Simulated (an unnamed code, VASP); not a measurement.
## Two plane-wave programs on Be4Se3

```xyz
7
Lattice="6.2311 0.0000 0.0000 -3.1156 5.3963 0.0000 0.0000 0.0000 4.6500" Properties=species:S:1:pos:R:3 pbc="T T T"
Be    0.0000    0.0000    3.6093
Be    0.0000    0.0000    1.0407
Be    0.0000    3.5975    2.3250
Be    3.1156    1.7988    2.3250
Se    1.9762    0.0000    2.3250
Se   -0.9881    1.7114    2.3250
Se    2.1275    3.6849    2.3250
```

Alike in both runs: functional PBE; k mesh 6 × 6 × 6; occupations gaussian, width 0.02 eV; no spin polarisation.

The unnamed code relaxed the structure, and its values are those at the end. VASP's run is a single point on that final structure, the one shown.

|  | VASP | unnamed code |
| --- | --- | --- |
| version | VASP 6.6.1 | unnamed code |
| potentials or method | VASP PAW PBE potentials, release 64 (Be, Se) | scalar-relativistic, plane waves, PAW |
| plane-wave cutoff (eV) | 520 | 420 |
| valence electrons in the cell | 26 | 56 |

The unnamed code gave:

```
gap on the k mesh at the Fermi level (eV) : 0.69
least direct gap on the mesh (eV)         : 1.13
pressure (GPa)                            : 0.0
rms of the force components (eV/Å)        : 0.001
```

Question: Which values does VASP return?

Answer: gap on the k mesh at the Fermi level (eV): 0.69; least direct gap on the mesh (eV): 1.14; pressure (GPa): 0.1; rms of the force components (eV/Å): 0.004.

VASP's potentials hold 26 valence electrons a cell and the unnamed code's 56, so a difference there can come from the potentials and not from the codes.

Cost of the runs:

- unnamed code: 47 s of wall time on 1 thread of an Intel Xeon Platinum 8259CL (Skylake/Cascade Lake), started by `dft run input.yaml --threads 1 --pin off --max-ram 2560MiB --backend cpu --events-out ev --progress --plain --runs-dir out`.

Each run was timed once on a shared host, so it is rough. The unnamed code's time covers its whole relaxation, of 4 steps. The unnamed code was a development build. These times show the scale of the cost.
